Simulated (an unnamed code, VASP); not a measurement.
# Two plane-wave programs on Al2GaN3

```
CELL_PARAMETERS angstrom
3.14781 0.00000 0.00000
-1.57391 2.72609 0.00000
0.00000 0.00000 7.70960
ATOMIC_POSITIONS crystal
Al 0.00000 0.00000 0.99758
Al 0.33333 0.66667 0.66959
Ga 0.66667 0.33333 0.33292
N 0.66667 0.33333 0.07642
N 0.33333 0.66667 0.42353
N 0.00000 0.00000 0.74996
```

Alike in both runs: functional PBE; k mesh 6 × 6 × 2; occupations gaussian, width 0.1 eV; no spin polarisation.

The unnamed code relaxed the structure, and its values are those at the end. VASP's run is a single point on that final structure, the one shown.

|  | VASP | unnamed code |
| --- | --- | --- |
| version | VASP 6.6.1 | unnamed code |
| potentials or method | VASP PAW PBE potentials, release 64 (Al, Ga_d, N), cutoff 520 eV | scalar-relativistic, plane waves, PAW |
| valence electrons in the cell | 34 | 34 |

```tsv
	VASP	unnamed code	unnamed code less VASP
gap on the k mesh at the Fermi level (eV)	2.82	2.82	-0.007
least direct gap on the mesh (eV)	2.82	2.82	-0.007
pressure (GPa)	-0.2	0.0	+0.19
rms of the force components (eV/Å)	0.006	0.002	-0.0043
```

Run times:

- unnamed code: 24 s of wall time on 1 thread of an Arm Neoverse V1, started by `dft run input.yaml --threads 1 --pin off --max-ram 2560MiB --backend cpu --events-out ev --progress --plain --runs-dir out`.

Each run was timed once on a shared host, so it is rough. The unnamed code's time covers its whole relaxation, of 8 steps. The unnamed code was a development build. These times show the scale of the cost.
